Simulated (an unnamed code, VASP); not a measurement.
ZnO in VASP and in the unnamed code

```
Zn O
1.0
     3.24940    0.00000    0.00000
    -1.62470    2.81406    0.00000
     0.00000    0.00000    5.20380
Zn O
2 2
Direct
  0.33333 0.66667 0.00000
  0.66667 0.33333 0.50000
  0.33333 0.66667 0.38210
  0.66667 0.33333 0.88210
```

Alike in both runs: task electric field gradients; functional PBE; k mesh 11 × 11 × 6; occupations fermi-dirac, width 0.02 eV; no spin polarisation.

```csv
,VASP,unnamed code
version,VASP 6.6.1,unnamed code
potentials or method,"VASP PAW PBE potentials, release 64 (Zn, O)","plane-wave PAW, scalar-relativistic"
plane-wave cutoff (eV),520,420
valence electrons in the cell,36,36
```

```csv
,VASP,unnamed code,unnamed code less VASP
gap on the k mesh at the Fermi level (eV),0.79,0.80,+0.015
pressure (GPa),6.0,4.9,-1.06
"traceless stress, the component that is largest in VASP (GPa)",0.17,0.21,+0.033
rms of the force components (eV/Å),0.019,0.018,-0.0008
size of Vzz on the site where it differs most (V/Å²),7.6,7.5,-0.10
```

Atom by atom the forces differ by 0.001 eV/Å (rms over components). The functional is the same, so the differences come from potentials, cutoffs and numerics.

How long it took:

- unnamed code: 2.9 s of wall time on 1 thread of an AMD EPYC 9R45 (Zen 5), started by `dft run input.yaml --threads 1 --pin off --max-ram 3072MiB --backend cpu --events-out ev --progress --plain --runs-dir out`.

Each time is that of a single run on a shared host, so it is rough. A time includes anything else that the run computed. The unnamed code was a development build. These times show the scale of the cost.
